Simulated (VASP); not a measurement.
# C in VASP: single point with LDA

Aim: the single point of C with LDA.

Program: VASP 6.6.1. These are calculated values, not measurements. Logs are shortened: lines on timing, memory, paths and dates and some standing lists are left out, and cuts for length are marked.

## (1) The cell of the first run

The cell holds a slab with vacuum, 2 atoms: a = 2.460 Å, b = 2.460 Å, c = 14.000 Å, α = 90.00°, β = 90.00°, γ = 120.00°.

## (2) Single point, LDA

Input file INCAR:

```
ALGO     = Normal         # electronic algorithm
EDIFF    = 1E-6           # SCF threshold, eV
ENCUT    = 600            # plane-wave cutoff, eV
GGA_COMPAT= F            
ISIF     = 2              # what is computed and relaxed
ISMEAR   = 0              # smearing method
LASPH    = T              # aspherical terms in the spheres
LCHARG   = F              # write CHGCAR
LREAL    = F              # projectors in reciprocal space
LWAVE    = F              # write WAVECAR
NBANDS   = 11             # bands
NELM     = 120            # most SCF steps
PREC     = Accurate       # precision mode
SIGMA    = 0.1            # smearing width, eV
```

Input file KPOINTS:

```
k-points
0
Gamma
  24 24 1
```

Input file POSCAR:

```
C
1.0
    2.4600000000      0.0000000000      0.0000000000
   -1.2300000000      2.1304224933      0.0000000000
    0.0000000000      0.0000000000     14.0000000000
C
2
Direct
    0.3333333333      0.6666666667      0.5000000000
    0.6666666667      0.3333333333      0.5000000000
```

Potentials or basis: VASP PAW LDA potentials, release 64 (C).

Run with:

```sh
cat potpaw_LDA.64/C/POTCAR > POTCAR
mpirun -np 1 vasp_std > vasp.out
```

OUTCAR:

```text
EDIFF = 1E-6
   ENCUT = 600
   ISIF = 2
   ISMEAR = 0
   LASPH = T
   LREAL = F
   NELM = 120
   PREC = Accurate

 ion  position               nearest neighbor table
   1  0.333  0.667  0.500-   2 1.42   2 1.42   2 1.42
   2  0.667  0.333  0.500-   1 1.42   1 1.42   1 1.42

  LATTYP: Found a hexagonal cell.
 ALAT       =     2.4600000000
 C/A-ratio  =     5.6910569106

  Lattice vectors:

 A1 = (   2.4600000000,   0.0000000000,   0.0000000000)
 A2 = (  -1.2300000000,   2.1304224933,   0.0000000000)
 A3 = (   0.0000000000,   0.0000000000,  14.0000000000)

Analysis of symmetry for initial positions (statically):
=====================================================================
 Subroutine PRICEL returns:
 Original cell was already a primitive cell.

 Routine SETGRP: Setting up the symmetry group for a
 hexagonal supercell.

 Subroutine GETGRP returns: Found 24 space group operations
 (whereof 24 operations were pure point group operations)
 out of a pool of 24 trial point group operations.

The static configuration has the point symmetry D_6h.

Analysis of symmetry for dynamics (positions and initial velocities):
=====================================================================
 Subroutine PRICEL returns:
 Original cell was already a primitive cell.

 Routine SETGRP: Setting up the symmetry group for a
 hexagonal supercell.

 Subroutine GETGRP returns: Found 24 space group operations
 (whereof 24 operations were pure point group operations)
 out of a pool of 24 trial point group operations.

The dynamic configuration has the point symmetry D_6h.

 Subroutine INISYM returns: Found 24 space group operations
 (whereof 24 operations are pure point group operations),
 and found     1 'primitive' translations

----------------------------------------------------------------------------------------

                                     Primitive cell

  volume of cell :      73.3718

  direct lattice vectors                    reciprocal lattice vectors
     2.460000000  0.000000000  0.000000000     0.406504065  0.234695231  0.000000000
    -1.230000000  2.130422493  0.000000000     0.000000000  0.469390463  0.000000000
     0.000000000  0.000000000 14.000000000     0.000000000  0.000000000  0.071428571

  length of vectors
     2.460000000  2.460000000 14.000000000     0.469390463  0.469390463  0.071428571

  position of ions in fractional coordinates (direct lattice)
     0.333333333  0.666666667  0.500000000
     0.666666667  0.333333333  0.500000000

  ion indices of the primitive-cell ions
   primitive index   ion index
                 1           1
                 2           2

----------------------------------------------------------------------------------------

 KPOINTS: k-points

Automatic generation of k-mesh.
 Grid dimensions read from file:
 generate k-points for:   24   24    1

 Generating k-lattice:

  Cartesian coordinates                     Fractional coordinates (reciprocal lattice)
     0.016937669  0.009778968  0.000000000     0.041666667 -0.000000000  0.000000000
     0.000000000  0.019557936  0.000000000     0.000000000  0.041666667  0.000000000
     0.000000000  0.000000000  0.071428571     0.000000000  0.000000000  1.000000000

  Length of vectors
     0.019557936  0.019557936  0.071428571

  Shift w.r.t. Gamma in fractional coordinates (k-lattice)
     0.000000000  0.000000000  0.000000000

 Subroutine IBZKPT returns following result:
 ===========================================

 Found     61 irreducible k-points:

 Following reciprocal coordinates:
            Coordinates               Weight
  0.000000  0.000000  0.000000      1.000000
  0.041667  0.000000  0.000000      6.000000
  0.083333 -0.000000  0.000000      6.000000
  0.125000 -0.000000  0.000000      6.000000
  0.166667 -0.000000  0.000000      6.000000
  0.208333 -0.000000  0.000000      6.000000
[... 16 lines left out ...]
  0.416667  0.041667  0.000000     12.000000
  0.458333  0.041667  0.000000     12.000000
 [... further k-points ...]
   k-points           NKPTS =     61   k-points in BZ     NKDIM =     61   number of bands    NBANDS=     11
   number of dos      NEDOS =    301   number of ions     NIONS =      2
   total plane-waves  NPLWV =  44800
   dimension x,y,z NGX =    20 NGY =   20 NGZ =  112
   dimension x,y,z NGXF=    40 NGYF=   40 NGZF=  224
   ions per type =               2
   NGX,Y,Z   is equivalent  to a cutoff of  13.52, 13.52, 13.30 a.u.
   NGXF,Y,Z  is equivalent  to a cutoff of  27.03, 27.03, 26.60 a.u.
 SYSTEM =  unknown system
   PREC   = accura    normal or accurate (medium, high low for compatibility)
   ISTART =      0    job   : 0-new  1-cont  2-samecut
   ICHARG =      2    charge: 1-file 2-atom 10-const
   ISPIN  =      1    spin polarized calculation?
   LNONCOLLINEAR =      F non collinear calculations
   LSORBIT =      F    spin-orbit coupling
   LASPH  =      T    aspherical Exc in radial PAW
   ENCUT  =  600.0 eV  44.10 Ry    6.64 a.u.   4.91  4.91 27.96*2*pi/ulx,y,z
   NELM   =    120;   NELMIN=  2; NELMDL= -5     # of ELM steps
   EDIFF  = 0.1E-05   stopping-criterion for ELM
   LREAL  =      F    real-space projection
   EDIFFG = 0.1E-04   stopping-criterion for IOM
   NSW    =      0    number of steps for IOM
   IBRION =     -1    ionic relax: 0-MD 1-quasi-New 2-CG
   NFREE  =      0    steps in history (QN), initial steepest desc. (CG)
   ISIF   =      2    stress and relaxation
   ISYM   =      2    0-nonsym 1-usesym 2-fastsym
   POTIM  = 0.5000    time-step for ionic-motion
   TEBEG  =    0.0;   TEEND  =   0.0 temperature during run
   PSTRESS=    0.0 pullay stress
   NELECT =       8.0000    total number of electrons
   NUPDOWN=      -1.0000    fix difference up-down
   EMIN   =  10.00;   EMAX   =-10.00  energy-range for DOS
   EFERMI =   0.00;   METHOD = LEGACY
   ISMEAR =     0;   SIGMA  =   0.10  broadening in eV -4-tet -1-fermi 0-gaus
   EFERMI_NEDOS =   21; number of points for ismear=-14 and -15
   IALGO  =     38    algorithm
   IMIX   =      4    mixing-type and parameters
     AMIX     =   0.40;   BMIX     =  1.00
     AMIX_MAG =   1.60;   BMIX_MAG =  1.00
  volume/ion in A,a.u.               =      36.69       247.57
  Fermi-wavevector in a.u.,A,eV,Ry     =   0.782099  1.477953  8.322401  0.611679
  Thomas-Fermi vector in A             =   1.885753
   LORBIT       =      0    0 simple, 1 ext, 2 COOP (PROOUT), +10 PAW based schemes
   GGA     = CA    functional components
   LHFCALC =     F    Hartree Fock is set to
   AEXX    =    0.0000 exact exchange contribution
   IVDW    =     0    specifies the selected vdW correction
   LEPSILON=     F    determine dielectric tensor
   LRPA    =     F    only Hartree local field effects (RPA)
 non-spin polarized calculation
 Gauss-broadening in eV      SIGMA  =   0.10
  energy-cutoff  :      600.00
  volume of cell :       73.37
 maximum number of plane-waves:      2493
 NGX is ok and might be reduce to    20

 number of electron       7.9999999 magnetization

 Free energy of the ion-electron system (eV)
  ---------------------------------------------------
  ext. energy  EPLUGINS =         0.00000000
  ---------------------------------------------------
  free energy    TOTEN  =       -20.17867483 eV

  energy without entropy =      -20.17828303  energy(sigma->0) =      -20.17847893

 E-fermi :  -2.3294     XC(G=0):  -3.1395

 val. band max:       -2.3293522378   @ k =   0.3333   0.3333   0.0000
 cond. band min:      -2.3293522327   @ k =   0.3333   0.3333   0.0000
 fundamental gap:      0.0000000051
 Fermi energy:        -2.3293522351

 k-point     1 :       0.0000    0.0000    0.0000
  band No.  band energies     occupation
      1     -21.6864      2.00000
      2     -10.0180      2.00000
      3      -5.3657      2.00000
      4      -5.3657      2.00000
      5       1.0466      0.00000
      6       2.1566      0.00000
      7       2.7223      0.00000
      8       4.9124      0.00000
      9       5.7851      0.00000
     10       5.9737      0.00000
     11       5.9737      0.00000

 k-point     2 :       0.0417    0.0000    0.0000
  band No.  band energies     occupation
      1     -21.6454      2.00000
      2      -9.9686      2.00000
      3      -5.5309      2.00000
      4      -5.4554      2.00000
      5       1.1021      0.00000
      6       2.2128      0.00000
      7       2.7791      0.00000
      8       4.9680      0.00000
      9       5.8292      0.00000
     10       6.0096      0.00000
     11       6.1527      0.00000

 k-point     3 :       0.0833   -0.0000    0.0000
  band No.  band energies     occupation
      1     -21.5227      2.00000
      2      -9.8206      2.00000
      3      -6.0018      2.00000
      4      -5.7060      2.00000
      5       1.2688      0.00000
      6       2.3811      0.00000
      7       2.9498      0.00000
      8       5.1346      0.00000
      9       5.9399      0.00000
     10       6.1146      0.00000
     11       6.6697      0.00000

 k-point     4 :       0.1250   -0.0000    0.0000
  band No.  band energies     occupation
      1     -21.3185      2.00000
      2      -9.5750      2.00000
      3      -6.7187      2.00000
      4      -6.0721      2.00000
      5       1.5467      0.00000
      6       2.6613      0.00000
      7       3.2343      0.00000
      8       5.4115      0.00000
      9       6.0154      0.00000
     10       6.3409      0.00000
     11       7.4757      0.00000
[... 239 lines left out ...]
 k-point    22 :       0.3750    0.0417    0.0000
  band No.  band energies     occupation
      1     -18.0507      2.00000
      2     -13.4380      2.00000
      3      -8.6391      2.00000
      4      -5.8762      2.00000
      5       0.8977      0.00000
      6       5.4689      0.00000
      7       6.1085      0.00000
      8       7.2209      0.00000
      9       7.9056      0.00000
     10       9.8554      0.00000
     11      10.8452      0.00000

 k-point    23 :       0.4167    0.0417    0.0000
  band No.  band energies     occupation
      1     -17.2939      2.00000
      2     -14.4303      2.00000
      3      -8.8012      2.00000
      4      -5.1940      2.00000
      5      -0.0297      0.00000
      6       5.4097      0.00000
      7       7.1792      0.00000
      8       8.2938      0.00000
      9       9.0394      0.00000
     10      10.8171      0.00000
     11      10.9185      0.00000

 k-point    24 :       0.4583    0.0417    0.0000
  band No.  band energies     occupation
      1     -16.5492      2.00000
      2     -15.2942      2.00000
      3      -8.8830      2.00000
      4      -4.7278      2.00000
      5      -0.6214      0.00000
      6       5.3733      0.00000
      7       8.3560      0.00000
      8       9.4214      0.00000
      9       9.6180      0.00000
     10      10.2844      0.00000
     11      10.6741      0.00000

 [... further k-points ...]

------------------------ aborting loop because EDIFF is reached ----------------------------------------

  FORCE on cell =-STRESS in cart. coord.  units (eV):
  Direction    XX          YY          ZZ          XY          YZ          ZX
  --------------------------------------------------------------------------------------
  -------------------------------------------------------------------------------------
  Total       -0.7920627     -0.7920627     -0.0429869      0.0000000      0.0000000      0.0000000
  in kB      -17.2958247    -17.2958247     -0.9386811      0.0000000      0.0000000      0.0000000
  external PRESSURE =     -11.8434435 kB  Pullay stress =       0.0000000 kB

 VOLUME and BASIS-vectors are now :
 -----------------------------------------------------------------------------
  energy-cutoff  :      600.00
  volume of cell :       73.37
      direct lattice vectors                 reciprocal lattice vectors
     2.460000000  0.000000000  0.000000000     0.406504065  0.234695231  0.000000000
    -1.230000000  2.130422493  0.000000000     0.000000000  0.469390463  0.000000000
     0.000000000  0.000000000 14.000000000     0.000000000  0.000000000  0.071428571

 POSITION                                       TOTAL-FORCE (eV/Angst)
 -----------------------------------------------------------------------------------
     -0.00000      1.42028      7.00000         0.000000      0.000000      0.000000
      1.23000      0.71014      7.00000        -0.000000      0.000000     -0.000000
 -----------------------------------------------------------------------------------
    total drift:                               -0.000000      0.000000     -0.000000

  FREE ENERGIE OF THE ION-ELECTRON SYSTEM (eV)
  ---------------------------------------------------
  free  energy   TOTEN  =       -20.1786748275 eV

  energy  without entropy=      -20.1782830291  energy(sigma->0) =      -20.17847893
```

It took 48 s on 1 thread of Intel Xeon Platinum 8259CL at 2.50GHz (Skylake/Cascade Lake), shared host; peak memory 0.19 GiB.

What came out:

* Free energy: -20.1787 eV
* Band gap on the k mesh: zero (filled and empty bands touch)

Levels at points of the mesh, in eV from the Fermi level:
```tsv
k point	band 2	band 3	band 4	band 5	band 6	band 7
(0.00, 0.00, 0.00)	-7.69	-3.04	-3.04	3.38	4.49	5.05
(0.50, 0.00, 0.00)	-13.20	-6.43	-2.37	1.63	7.52	11.22
```

Caveat: there is no dipole correction, which matters where the two faces differ.
